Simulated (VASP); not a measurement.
Crystal: MgCd3S4.

```
Mg Cd S
1.0
     4.01766    0.00000    0.00000
     0.00000    4.01766    0.00000
     0.00000    0.00000   11.36366
Mg Cd S
1 3 4
Cartesian
  0.0000 0.0000 0.0000
  2.0088 2.0088 2.8409
  0.0000 0.0000 5.6818
  2.0088 2.0088 8.5227
  0.0000 0.0000 2.8409
  2.0088 2.0088 5.6818
  0.0000 0.0000 8.5227
  2.0088 2.0088 0.0000
```

| Quantity | Value |
| --- | --- |
| Program | VASP 6.6.1 |
| Task | relaxation of cell and atoms |
| Functional | PBE |
| Potentials or basis | VASP PAW PBE potentials, release 64 (Mg, Cd, S) |
| Cutoff | 600 eV |
| k mesh | 4 × 4 × 2 |
| Occupations | gaussian, width 0.1 eV |
| Spin | no spin polarisation |

At the start: pressure -6.8 GPa; volume 22.93 Å³/atom.

**Question.** Where does the relaxation end?

**Answer.** Over 9 steps the energy falls by 67.6 meV/atom and the volume is 20.17 Å³/atom (-12.0 %); space group P4/mmm (No. 123, to 0.1 Å) before and after.

Step by step:
```
step  energy change (eV)  largest force (eV/Å)  pressure (GPa)  volume (Å³)
   1              0.0000                0.2297           -6.83       183.43
   2             -0.5058                0.3279            1.55       158.70
   3             -0.5201                0.3126            0.07       161.78
   4             -0.5200                0.3106           -0.11       162.20
   5             -0.5286                0.2332           -0.11       162.14
   6             -0.5395                0.0982           -0.07       161.96
   7             -0.5395                0.0970           -0.08       161.97
   8             -0.5409                0.0551            0.09       161.61
   9             -0.5411                0.0269            0.20       161.36
```

Final structure:
```
CELL_PARAMETERS angstrom
3.85974 0.00000 0.00000
0.00000 3.85974 0.00000
0.00000 0.00000 10.83148
ATOMIC_POSITIONS crystal
Mg 0.00000 0.00000 0.00000
Cd 0.50000 0.50000 0.24798
Cd 0.00000 0.00000 0.50000
Cd 0.50000 0.50000 0.75202
S 0.00000 0.00000 0.24367
S 0.50000 0.50000 0.50000
S 0.00000 0.00000 0.75633
S 0.50000 0.50000 0.00000
```

Run time: the PBE cell relaxation behind this (8 atoms in its input) needed 5.3 min of wall time on one MPI rank of Intel Xeon 6975P-C (Granite Rapids). Launch command: `mpirun -np 1 vasp_std > vasp.out`. The host was shared, so the time is rough.
